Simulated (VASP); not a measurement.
# Ta in VASP: relaxation of the atoms with r2SCAN

Aim: the relaxation of the atoms of Ta with r2SCAN.

Program: VASP 6.6.1. These are calculated values, not measurements. Logs are shortened: lines on timing, memory, paths and dates and some standing lists are left out, and cuts for length are marked.

## 1. The cell of the first run

The cell holds a slab with vacuum, 7 atoms: a = 3.305 Å, b = 3.305 Å, c = 24.914 Å, α = 90.00°, β = 90.00°, γ = 90.00°.

## 2. Relaxation of the atoms, r2SCAN

The input, POSCAR:

```
Ta
1.0
    3.3045733232      0.0000000000      0.0000000000
    0.0000000000      3.3045733232      0.0000000000
    0.0000000000      0.0000000000     24.9137199697
Ta
7
Direct
    0.5000000000      0.5000000000      0.3010389460
    0.0000000000      0.0000000000      0.3673592973
    0.5000000000      0.5000000000      0.4336796487
    0.0000000000      0.0000000000      0.5000000000
    0.5000000000      0.5000000000      0.5663203513
    0.0000000000      0.0000000000      0.6326407027
    0.5000000000      0.5000000000      0.6989610540
```

The input, INCAR.step1:

```
ALGO     = Normal         # electronic algorithm
DIPOL    = 0.5 0.5 0.500
EDIFF    = 1E-4           # SCF threshold, eV
ENCUT    = 520            # plane-wave cutoff, eV
GGA      = PE             # functional
IDIPOL   = 3            
ISMEAR   = 0              # smearing method
KPAR     = 4            
LASPH    = T              # aspherical terms in the spheres
LCHARG   = F              # write CHGCAR
LDIPOL   = T            
LREAL    = F              # projectors in reciprocal space
LWAVE    = T              # write WAVECAR
NELM     = 100            # most SCF steps
PREC     = Accurate       # precision mode
SIGMA    = 0.1            # smearing width, eV
```

The input, INCAR.step2:

```
ALGO     = Normal         # electronic algorithm
DIPOL    = 0.5 0.5 0.500
EDIFF    = 1E-6           # SCF threshold, eV
EDIFFG   = -0.02          # ionic threshold
ENCUT    = 520            # plane-wave cutoff, eV
IBRION   = 2              # ionic algorithm
IDIPOL   = 3            
ISIF     = 2              # what is computed and relaxed
ISMEAR   = 0              # smearing method
ISTART   = 1            
KPAR     = 4            
LASPH    = T              # aspherical terms in the spheres
LCHARG   = F              # write CHGCAR
LDIPOL   = T            
LMIXTAU  = T            
LREAL    = F              # projectors in reciprocal space
LWAVE    = F              # write WAVECAR
METAGGA  = R2SCAN         # meta-GGA
NELM     = 100            # most SCF steps
NSW      = 80             # ionic steps
PREC     = Accurate       # precision mode
SIGMA    = 0.1            # smearing width, eV
```

The input, KPOINTS:

```
k-points
0
Gamma
  11 11 1
```

Potentials or basis: VASP PAW PBE potentials, release 64 (Ta_pv).

On the command line:

```sh
$ cat potpaw_PBE.64/Ta_pv/POTCAR > POTCAR
$ cp INCAR.step1 INCAR
$ mpirun -np 4 vasp_std > vasp.out
$ cp INCAR.step2 INCAR
$ mpirun -np 4 vasp_std > vasp.out
```

OUTCAR:

```text
EDIFF = 1E-6
   EDIFFG = -0.02
   ENCUT = 520
   IBRION = 2
   ISIF = 2
   ISMEAR = 0
   ISTART = 1
   LASPH = T
   LREAL = F
   METAGGA = R2SCAN
   NELM = 100
   NSW = 80
   PREC = Accurate

 ion  position               nearest neighbor table
   1  0.500  0.500  0.301-   2 2.86   2 2.86   2 2.86   2 2.86   3 3.30
   2  0.000  0.000  0.367-   1 2.86   1 2.86   1 2.86   1 2.86   3 2.86   3 2.86   3 2.86   3 2.86
                             4 3.30
   3  0.500  0.500  0.434-   4 2.86   4 2.86   4 2.86   4 2.86   2 2.86   2 2.86   2 2.86   2 2.86
                             5 3.30   1 3.30
   4  0.000  0.000  0.500-   3 2.86   5 2.86   3 2.86   5 2.86   3 2.86   5 2.86   3 2.86   5 2.86
                             2 3.30   6 3.30
   5  0.500  0.500  0.566-   4 2.86   4 2.86   4 2.86   4 2.86   6 2.86   6 2.86   6 2.86   6 2.86
                             3 3.30   7 3.30
   6  0.000  0.000  0.633-   7 2.86   7 2.86   7 2.86   7 2.86   5 2.86   5 2.86   5 2.86   5 2.86
                             4 3.30
   7  0.500  0.500  0.699-   6 2.86   6 2.86   6 2.86   6 2.86   5 3.30

  LATTYP: Found a simple tetragonal cell.
 ALAT       =     3.3045733232
 C/A-ratio  =     7.5391639201

  Lattice vectors:

 A1 = (   3.3045733232,   0.0000000000,   0.0000000000)
 A2 = (   0.0000000000,   3.3045733232,   0.0000000000)
 A3 = (   0.0000000000,   0.0000000000,  24.9137199697)

Analysis of symmetry for initial positions (statically):
=====================================================================
 Subroutine PRICEL returns:
 Original cell was already a primitive cell.

 Routine SETGRP: Setting up the symmetry group for a
 simple tetragonal supercell.

 Subroutine GETGRP returns: Found 16 space group operations
 (whereof 16 operations were pure point group operations)
 out of a pool of 16 trial point group operations.

The static configuration has the point symmetry D_4h.

Analysis of symmetry for dynamics (positions and initial velocities):
=====================================================================
 Subroutine PRICEL returns:
 Original cell was already a primitive cell.

 Routine SETGRP: Setting up the symmetry group for a
 simple tetragonal supercell.

 Subroutine GETGRP returns: Found 16 space group operations
 (whereof 16 operations were pure point group operations)
 out of a pool of 16 trial point group operations.

[... 163 lines left out ...]
  -------------------------------------------------------------------------------------
  Total       -6.8707719     -6.8707719     -4.6108471      0.0000000      0.0000000      0.0000000
  in kB      -40.4619443    -40.4619443    -27.1532575      0.0000000      0.0000000      0.0000000
  external PRESSURE =     -36.0257154 kB  Pullay stress =       0.0000000 kB
[... 104 lines left out ...]
  FREE ENERGIE OF THE ION-ELECTRON SYSTEM (eV)
  ---------------------------------------------------
  free  energy   TOTEN  =      -336.3884592076 eV

  energy  without entropy=     -336.3522034901  energy(sigma->0) =     -336.37033135

[... ionic steps 4 to 8 ...]

--------------------------------------- Ionic step        9  -------------------------------------------

 number of electron      77.0000000 magnetization

------------------------ aborting loop because EDIFF is reached ----------------------------------------
[... 30 lines left out ...]
  FREE ENERGIE OF THE ION-ELECTRON SYSTEM (eV)
  ---------------------------------------------------
  free  energy   TOTEN  =      -336.4179755855 eV

  energy  without entropy=     -336.3789206520  energy(sigma->0) =     -336.39844812

 dipolmoment           0.000000      0.000000     -0.000000 electrons x Angstroem

--------------------------------------- Ionic step       10  -------------------------------------------

 number of electron      77.0000000 magnetization

------------------------ aborting loop because EDIFF is reached ----------------------------------------

 vacuum level on the upper side and lower side of the slab       (xc-potential included)         0.000         0.000

  FORCE on cell =-STRESS in cart. coord.  units (eV):
  Direction    XX          YY          ZZ          XY          YZ          ZX
  --------------------------------------------------------------------------------------
  -------------------------------------------------------------------------------------
  Total       -2.3609913     -2.3609913     -0.2309312      0.0000000      0.0000000      0.0000000
  in kB      -13.9038673    -13.9038673     -1.3599530      0.0000000      0.0000000      0.0000000
  external PRESSURE =      -9.7225625 kB  Pullay stress =       0.0000000 kB
[... 28 lines left out ...]
--------------------------------------- Ionic step       11  -------------------------------------------

 number of electron      77.0000000 magnetization

 dipolmoment           0.000000      0.000000      0.000000 electrons x Angstroem

 Free energy of the ion-electron system (eV)
  ---------------------------------------------------
  ext. energy  EPLUGINS =         0.00000000
  ---------------------------------------------------
  free energy    TOTEN  =      -336.41835968 eV

  energy without entropy =     -336.37896196  energy(sigma->0) =     -336.39866082

 E-fermi :   0.6555     XC(G=0):  -7.2442

 val. band max:        0.6466490582   @ k =   0.1818   0.0909   0.0000
 cond. band min:       0.6628669415   @ k =   0.0000   0.0000   0.0000
 fundamental gap:      0.0162178833
 Fermi energy:         0.6555485873

 k-point     1 :       0.0000    0.0000    0.0000
  band No.  band energies     occupation
      1     -35.2795      2.00000
      2     -35.2790      2.00000
      3     -35.0842      2.00000
      4     -35.0842      2.00000
      5     -35.0837      2.00000
      6     -35.0837      2.00000
[... 1018 lines left out ...]
     45       3.3753      0.00000
     46       3.3860      0.00000

------------------------ aborting loop because EDIFF is reached ----------------------------------------

 vacuum level on the upper side and lower side of the slab       (xc-potential included)        -0.035        -0.035

  FORCE on cell =-STRESS in cart. coord.  units (eV):
  Direction    XX          YY          ZZ          XY          YZ          ZX
  --------------------------------------------------------------------------------------
  -------------------------------------------------------------------------------------
  Total       -2.2703148     -2.2703148     -0.0882636      0.0000000     -0.0000000      0.0000000
  in kB      -13.3698735    -13.3698735     -0.5197839      0.0000000     -0.0000000      0.0000000
  external PRESSURE =      -9.0865103 kB  Pullay stress =       0.0000000 kB
[... 22 lines left out ...]
  FREE ENERGIE OF THE ION-ELECTRON SYSTEM (eV)
  ---------------------------------------------------
  free  energy   TOTEN  =      -336.4183596837 eV

  energy  without entropy=     -336.3789619623  energy(sigma->0) =     -336.39866082

 reached required accuracy - stopping structural energy minimisation

 vacuum level on the upper side and lower side of the slab         4.460         4.460
```

OSZICAR.step1:

```text
N       E                     dE             d eps       ncg     rms          rms(c)
DAV:   1     0.689801826730E+03    0.68980E+03   -0.43877E+04  2420   0.152E+03
DAV:   2    -0.548516931732E+02   -0.74465E+03   -0.73091E+03  2210   0.420E+02
DAV:   3    -0.866142709867E+02   -0.31763E+02   -0.30630E+02  2578   0.720E+01
[... 11 lines left out ...]
DAV:  15    -0.790348173806E+02   -0.44620E-03   -0.96224E-03  2810   0.504E-01    0.345E-01
DAV:  16    -0.790322907575E+02    0.25266E-02   -0.21234E-02  2434   0.587E-01    0.931E-02
DAV:  17    -0.790325724996E+02   -0.28174E-03   -0.18514E-03  2150   0.196E-01    0.848E-02
DAV:  18    -0.790321966491E+02    0.37585E-03   -0.11345E-03  2004   0.120E-01    0.291E-02
DAV:  19    -0.790322190901E+02   -0.22441E-04   -0.27961E-04  1698   0.581E-02
   1 F= -.79032219E+02 E0= -.79016068E+02  d E =-.323023E-01
```

Run time: 43 min. Hardware: 4 MPI ranks of Intel Xeon 6975P-C (Granite Rapids), shared host; peak memory 0.6 GiB.

Results:

- Free energy: -336.4184 eV
- Energy gained by relaxing: 42.8 meV/atom
- Ionic steps: 11
- Largest force after relaxing: 0.016 eV/Å
- Band gap on the k mesh: zero (an odd number of electrons rules out a gap without spin polarisation)

Forces in eV/Å, atoms in the order of the input:
```
Ta   0.000  0.000  0.009
Ta   0.000  0.000  0.005
Ta   0.000  0.000 -0.016
Ta   0.000  0.000  0.000
Ta   0.000  0.000  0.016
Ta   0.000  0.000 -0.005
Ta   0.000  0.000 -0.009
```

Step by step:
| step | energy change (eV) | largest force (eV/Å) | pressure (GPa) |
| --- | --- | --- | --- |
| 1 | 0.0000 | 1.3913 | -3.60 |
| 2 | -0.2375 | 0.6208 | -2.40 |
| 3 | -0.2694 | 0.4796 | -1.69 |
| 4 | -0.2930 | 0.1582 | -1.41 |
| 5 | -0.2951 | 0.1022 | -1.29 |
| 6 | -0.2962 | 0.0511 | -1.29 |
| 7 | -0.2968 | 0.0985 | -1.29 |
| 8 | -0.2976 | 0.0845 | -1.23 |
| 9 | -0.2989 | 0.0469 | -1.06 |
| 10 | -0.2991 | 0.0468 | -0.97 |
| 11 | -0.2993 | 0.0156 | -0.91 |

Final structure:
```
Ta
1.0
     3.30457    0.00000    0.00000
     0.00000    3.30457    0.00000
     0.00000    0.00000   24.91372
Ta
7
Direct
  0.50000 0.50000 0.30699
  0.00000 0.00000 0.36541
  0.50000 0.50000 0.43209
  0.00000 0.00000 0.50000
  0.50000 0.50000 0.56791
  0.00000 0.00000 0.63459
  0.50000 0.50000 0.69301
```

Caveat: the PAW data sets were made with another functional, which shifts forces and pressure a little; spin-orbit coupling is left out, which moves the levels of the heavy elements.
